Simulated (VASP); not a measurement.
# WC (Fm-3m) in VASP: single point with PBEsol

Aim: the single point of WC with PBEsol.

Program: VASP 6.6.1. These are calculated values, not measurements. Logs are shortened: lines on timing, memory, paths and dates and some standing lists are left out, and cuts for length are marked.

### Step 1. The cell of the first run

It takes space group Fm-3m (No. 225, cubic). Conventional cell: a = 4.385 Å, b = 4.385 Å, c = 4.385 Å, α = 90.00°, β = 90.00°, γ = 90.00°. W (site symmetry m-3m) has 6 C at 2.19 Å within 2.9 Å. C (site symmetry m-3m) has 6 W at 2.19 Å within 2.9 Å.

### Step 2. Single point, PBEsol

Contents of INCAR:

```
SYSTEM = WC
PREC = Accurate
ENCUT = 600
EDIFF = 1E-6
ISMEAR = 1
SIGMA = 0.1
LREAL = .FALSE.
LASPH = .TRUE.
NELM = 120
ALGO = Normal
ISIF = 2
LWAVE = .FALSE.
LCHARG = .FALSE.
GGA = PS
NBANDS = 16
GGA_COMPAT = .FALSE.
```

Contents of KPOINTS:

```
Automatic mesh
0
G
  11 11 11
  0 0 0
```

Contents of POSCAR:

```
WC
1.0
    0.0000000000      2.1926840000      2.1926840000
    2.1926840000      0.0000000000      2.1926840000
    2.1926840000      2.1926840000      0.0000000000
W C
1 1
Direct
    0.0000000000      0.0000000000      0.0000000000
    0.5000000000      0.5000000000      0.5000000000
```

Potentials or basis: VASP PAW PBE potentials, release 64 (W_sv, C).

The run is started by

```bash
> cat potpaw_PBE.64/W_sv/POTCAR potpaw_PBE.64/C/POTCAR > POTCAR
> mpirun -np 1 vasp_std > vasp.out
```

OUTCAR:

```text
SYSTEM = WC
   PREC = Accurate
   ENCUT = 600
   EDIFF = 1E-6
   ISMEAR = 1
   LREAL = .FALSE.
   LASPH = .TRUE.
   NELM = 120
   ISIF = 2
   GGA = PS

 ion  position               nearest neighbor table
   1  0.000  0.000  0.000-   2 2.19   2 2.19   2 2.19   2 2.19   2 2.19   2 2.19
   2  0.500  0.500  0.500-   1 2.19   1 2.19   1 2.19   1 2.19   1 2.19   1 2.19

  LATTYP: Found a face centered cubic cell.
 ALAT       =     4.3853680000

  Lattice vectors:

 A1 = (   0.0000000000,   2.1926840000,   2.1926840000)
 A2 = (   2.1926840000,   0.0000000000,   2.1926840000)
 A3 = (   2.1926840000,   2.1926840000,   0.0000000000)

Analysis of symmetry for initial positions (statically):
=====================================================================
 Subroutine PRICEL returns:
 Original cell was already a primitive cell.

 Routine SETGRP: Setting up the symmetry group for a
 face centered cubic supercell.

 Subroutine GETGRP returns: Found 48 space group operations
 (whereof 48 operations were pure point group operations)
 out of a pool of 48 trial point group operations.

The static configuration has the point symmetry O_h .

Analysis of symmetry for dynamics (positions and initial velocities):
=====================================================================
 Subroutine PRICEL returns:
 Original cell was already a primitive cell.

 Routine SETGRP: Setting up the symmetry group for a
 face centered cubic supercell.

 Subroutine GETGRP returns: Found 48 space group operations
 (whereof 48 operations were pure point group operations)
 out of a pool of 48 trial point group operations.

The dynamic configuration has the point symmetry O_h .

 Subroutine INISYM returns: Found 48 space group operations
 (whereof 48 operations are pure point group operations),
 and found     1 'primitive' translations

----------------------------------------------------------------------------------------

                                     Primitive cell

  volume of cell :      21.0842

  direct lattice vectors                    reciprocal lattice vectors
     0.000000000  2.192684000  2.192684000    -0.228031034  0.228031034  0.228031034
     2.192684000  0.000000000  2.192684000     0.228031034 -0.228031034  0.228031034
     2.192684000  2.192684000  0.000000000     0.228031034  0.228031034 -0.228031034

  length of vectors
     3.100923451  3.100923451  3.100923451     0.394961337  0.394961337  0.394961337

  position of ions in fractional coordinates (direct lattice)
     0.000000000  0.000000000  0.000000000
     0.500000000  0.500000000  0.500000000

  ion indices of the primitive-cell ions
   primitive index   ion index
                 1           1
                 2           2

----------------------------------------------------------------------------------------

 KPOINTS: Automatic mesh

Automatic generation of k-mesh.
 Grid dimensions read from file:
 generate k-points for:   11   11   11

 Generating k-lattice:

  Cartesian coordinates                     Fractional coordinates (reciprocal lattice)
    -0.020730094  0.020730094  0.020730094     0.090909091  0.000000000  0.000000000
     0.020730094 -0.020730094  0.020730094     0.000000000  0.090909091  0.000000000
     0.020730094  0.020730094 -0.020730094     0.000000000  0.000000000  0.090909091

  Length of vectors
     0.035905576  0.035905576  0.035905576

  Shift w.r.t. Gamma in fractional coordinates (k-lattice)
     0.000000000  0.000000000  0.000000000

 Subroutine IBZKPT returns following result:
 ===========================================

 Found     56 irreducible k-points:

 Following reciprocal coordinates:
            Coordinates               Weight
  0.000000  0.000000  0.000000      1.000000
  0.090909  0.000000  0.000000      8.000000
  0.181818  0.000000  0.000000      8.000000
  0.272727  0.000000  0.000000      8.000000
  0.363636  0.000000  0.000000      8.000000
  0.454545  0.000000  0.000000      8.000000
[... 16 lines left out ...]
 -0.272727  0.181818  0.000000     24.000000
 -0.181818  0.181818  0.000000     12.000000
 [... further k-points ...]
   k-points           NKPTS =     56   k-points in BZ     NKDIM =     56   number of bands    NBANDS=     16
   number of dos      NEDOS =    301   number of ions     NIONS =      2
   total plane-waves  NPLWV =  21952
   dimension x,y,z NGX =    28 NGY =   28 NGZ =   28
   dimension x,y,z NGXF=    56 NGYF=   56 NGZF=   56
   ions per type =               1   1
   NGX,Y,Z   is equivalent  to a cutoff of  15.01, 15.01, 15.01 a.u.
   NGXF,Y,Z  is equivalent  to a cutoff of  30.02, 30.02, 30.02 a.u.
 SYSTEM =  WC
   PREC   = accura    normal or accurate (medium, high low for compatibility)
   ISTART =      0    job   : 0-new  1-cont  2-samecut
   ICHARG =      2    charge: 1-file 2-atom 10-const
   ISPIN  =      1    spin polarized calculation?
   LNONCOLLINEAR =      F non collinear calculations
   LSORBIT =      F    spin-orbit coupling
   LASPH  =      T    aspherical Exc in radial PAW
   ENCUT  =  600.0 eV  44.10 Ry    6.64 a.u.   6.19  6.19  6.19*2*pi/ulx,y,z
   NELM   =    120;   NELMIN=  2; NELMDL= -5     # of ELM steps
   EDIFF  = 0.1E-05   stopping-criterion for ELM
   LREAL  =      F    real-space projection
   EDIFFG = 0.1E-04   stopping-criterion for IOM
   NSW    =      0    number of steps for IOM
   IBRION =     -1    ionic relax: 0-MD 1-quasi-New 2-CG
   NFREE  =      0    steps in history (QN), initial steepest desc. (CG)
   ISIF   =      2    stress and relaxation
   ISYM   =      2    0-nonsym 1-usesym 2-fastsym
   POTIM  = 0.5000    time-step for ionic-motion
   TEBEG  =    0.0;   TEEND  =   0.0 temperature during run
   PSTRESS=    0.0 pullay stress
   NELECT =      18.0000    total number of electrons
   NUPDOWN=      -1.0000    fix difference up-down
   EMIN   =  10.00;   EMAX   =-10.00  energy-range for DOS
   EFERMI =   0.00;   METHOD = LEGACY
   ISMEAR =     1;   SIGMA  =   0.10  broadening in eV -4-tet -1-fermi 0-gaus
   EFERMI_NEDOS =   21; number of points for ismear=-14 and -15
   IALGO  =     38    algorithm
   IMIX   =      4    mixing-type and parameters
     AMIX     =   0.40;   BMIX     =  1.00
     AMIX_MAG =   1.60;   BMIX_MAG =  1.00
  volume/ion in A,a.u.               =      10.54        71.14
  Fermi-wavevector in a.u.,A,eV,Ry     =   1.553029  2.934800 32.815887  2.411900
  Thomas-Fermi vector in A             =   2.657319
   LORBIT       =      0    0 simple, 1 ext, 2 COOP (PROOUT), +10 PAW based schemes
   GGA     = PS    functional components
   LHFCALC =     F    Hartree Fock is set to
   AEXX    =    0.0000 exact exchange contribution
   IVDW    =     0    specifies the selected vdW correction
   LEPSILON=     F    determine dielectric tensor
   LRPA    =     F    only Hartree local field effects (RPA)
 non-spin polarized calculation
 Methfessel and Paxton  Order N= 1 SIGMA  =   0.10
  energy-cutoff  :      600.00
  volume of cell :       21.08
 maximum number of plane-waves:       725
 NGX is ok and might be reduce to    28

 number of electron      18.0000001 magnetization

 Free energy of the ion-electron system (eV)
  ---------------------------------------------------
  ext. energy  EPLUGINS =         0.00000000
  ---------------------------------------------------
  free energy    TOTEN  =       -22.96908957 eV

  energy without entropy =      -22.96947222  energy(sigma->0) =      -22.96921712

 E-fermi :  12.2508     XC(G=0): -13.8417

 val. band max:       12.2398667994   @ k =  -0.0909   0.0909   0.0000
 cond. band min:      12.2655038575   @ k =   0.4545   0.0909   0.0000
 fundamental gap:      0.0256370580
 Fermi energy:        12.2507761355

 k-point     1 :       0.0000    0.0000    0.0000
  band No.  band energies     occupation
      1     -63.1225      2.00000
      2     -27.1187      2.00000
      3     -27.1187      2.00000
      4     -27.1187      2.00000
      5      -3.5250      2.00000
      6       9.4892      2.00000
[... 8 lines left out ...]
     15      21.8769      0.00000
     16      35.4851      0.00000

 k-point     2 :       0.0909    0.0000    0.0000
  band No.  band energies     occupation
      1     -63.1195      2.00000
      2     -27.1676      2.00000
      3     -27.1239      2.00000
      4     -27.1239      2.00000
      5      -3.2927      2.00000
      6       8.7198      2.00000
[... 8 lines left out ...]
     15      22.4180      0.00000
     16      33.1685      0.00000

 k-point     3 :       0.1818    0.0000    0.0000
  band No.  band energies     occupation
      1     -63.1116      2.00000
      2     -27.2968      2.00000
      3     -27.1380      2.00000
      4     -27.1380      2.00000
      5      -2.6291      2.00000
      6       7.2474      2.00000
[... 8 lines left out ...]
     15      23.6990      0.00000
     16      30.3252      0.00000

 k-point     4 :       0.2727    0.0000    0.0000
  band No.  band energies     occupation
      1     -63.1013      2.00000
      2     -27.4620      2.00000
      3     -27.1563      2.00000
      4     -27.1563      2.00000
      5      -1.6256      2.00000
      6       5.6552      2.00000
[... 8 lines left out ...]
     15      24.5837      0.00000
     16      28.5693      0.00000
[... 324 lines left out ...]
 k-point    22 :      -0.3636    0.1818    0.0000
  band No.  band energies     occupation
      1     -63.0826      2.00000
      2     -27.6189      2.00000
      3     -27.3149      2.00000
      4     -27.1982      2.00000
      5       0.3218      2.00000
      6       3.4938      2.00000
[... 8 lines left out ...]
     15      24.6325      0.00000
     16      25.2917      0.00000

 k-point    23 :      -0.2727    0.1818    0.0000
  band No.  band energies     occupation
      1     -63.0890      2.00000
      2     -27.5403      2.00000
      3     -27.3005      2.00000
      4     -27.1713      2.00000
      5      -0.4525      2.00000
      6       4.2842      2.00000
[... 8 lines left out ...]
     15      24.8619      0.00000
     16      25.4060      0.00000

 k-point    24 :      -0.1818    0.1818    0.0000
  band No.  band energies     occupation
      1     -63.0978      2.00000
      2     -27.4436      2.00000
      3     -27.2521      2.00000
      4     -27.1478      2.00000
      5      -1.3815      2.00000
      6       5.3875      2.00000
[... 8 lines left out ...]
     15      24.9908      0.00000
     16      25.9007      0.00000

 [... further k-points ...]

------------------------ aborting loop because EDIFF is reached ----------------------------------------

  FORCE on cell =-STRESS in cart. coord.  units (eV):
  Direction    XX          YY          ZZ          XY          YZ          ZX
  --------------------------------------------------------------------------------------
  -------------------------------------------------------------------------------------
  Total       -1.1975066     -1.1975066     -1.1975066     -0.0000000     -0.0000000      0.0000000
  in kB      -90.9976856    -90.9976856    -90.9976856     -0.0000000     -0.0000000      0.0000000
  external PRESSURE =     -90.9976856 kB  Pullay stress =       0.0000000 kB

 VOLUME and BASIS-vectors are now :
 -----------------------------------------------------------------------------
  energy-cutoff  :      600.00
  volume of cell :       21.08
      direct lattice vectors                 reciprocal lattice vectors
     0.000000000  2.192684000  2.192684000    -0.228031034  0.228031034  0.228031034
     2.192684000  0.000000000  2.192684000     0.228031034 -0.228031034  0.228031034
     2.192684000  2.192684000  0.000000000     0.228031034  0.228031034 -0.228031034

 POSITION                                       TOTAL-FORCE (eV/Angst)
 -----------------------------------------------------------------------------------
      0.00000      0.00000      0.00000        -0.000000      0.000000     -0.000000
      2.19268      2.19268      2.19268         0.000000     -0.000000      0.000000
 -----------------------------------------------------------------------------------
    total drift:                               -0.000000      0.000000      0.000000

  FREE ENERGIE OF THE ION-ELECTRON SYSTEM (eV)
  ---------------------------------------------------
  free  energy   TOTEN  =       -22.9690895679 eV

  energy  without entropy=      -22.9694722190  energy(sigma->0) =      -22.96921712
```

Wall time 16 s (1 thread of Intel Xeon 8481C, shared host); peak memory 0.18 GiB.

Results:

```yaml
Free_energy: -22.9691 eV
Pressure: -9.1 GPa
Band_gap_on_the_k_mesh: zero (bands 9 and 10 overlap by 3.07 eV)
```

Caveat: the cell stands under tension; the PAW data sets were made with another functional, which shifts forces and pressure a little; spin-orbit coupling is left out, which moves the levels of the heavy elements.

The gap in the log of VASP goes by the Fermi energy; the results here count the filled bands.